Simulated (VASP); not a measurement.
# SiNi2: single point with r2SCAN

Crystal: SiNi2.

```
Si Ni
1.0
     3.79215    0.00000    0.00000
    -1.89608    3.28410    0.00000
     0.00000    0.00000    5.00289
Si Ni
2 4
Direct
  0.33333 0.66667 0.75000
  0.66667 0.33333 0.25000
  0.00000 0.00000 0.00000
  0.00000 0.00000 0.50000
  0.33333 0.66667 0.25000
  0.66667 0.33333 0.75000
```

This cell differs from its parent crystal: biaxial strain in the a-b plane: -2.0 %, then relaxed in part.

```
Program                : VASP 6.6.1
Task                   : single point
Functional             : r2SCAN
Potentials or basis    : VASP PAW PBE potentials, release 64 (Si, Ni)
Cutoff                 : 520 eV
k mesh                 : 12 × 12 × 8
Occupations            : gaussian, width 0.1 eV
Spin                   : no spin polarisation
Dipole correction      : no
Further INCAR settings : ALGO = Normal; EDIFF = 1e-06; NBANDS = 33
```

- Pressure: 7.7 GPa
- Band gap on the k mesh: zero (bands 24 and 25 overlap by 4.02 eV)

Stress tensor (GPa, compression positive):
```
11.46  0.00  0.00
 0.00 11.46  0.00
 0.00  0.00  0.25
```

Levels at points of the mesh, in eV from the Fermi level:
```csv
k point,band 21,band 22,band 23,band 24,band 25,band 26,band 27,band 28
"(0.00, 0.00, 0.00)",-0.65,-0.65,-0.02,3.16,3.16,3.27,3.27,3.56
"(0.50, 0.00, 0.00)",-1.54,-1.30,-1.13,-0.72,-0.69,1.39,2.01,3.55
"(0.00, 0.00, 0.50)",-1.34,-1.34,2.50,2.50,3.71,3.71,3.71,3.71
"(0.50, 0.00, 0.50)",-1.36,-1.36,-1.01,-1.01,1.06,1.06,3.48,3.48
```

Run time: 6.7 min on 1 thread of Intel(R) Xeon(R) 6975P-C (Granite Rapids), with other jobs on the host, peak memory 0.28 GiB.

Caveat: the cell differs from its parent crystal (biaxial strain in the a-b plane: -2.0 %, then relaxed in part); the stress differs along the axes, from 0 to 11 GPa; the PAW data sets were made with another functional, which shifts forces and pressure a little. Spin polarisation is off, so any magnetic state and its effect on volume and gap are missing.
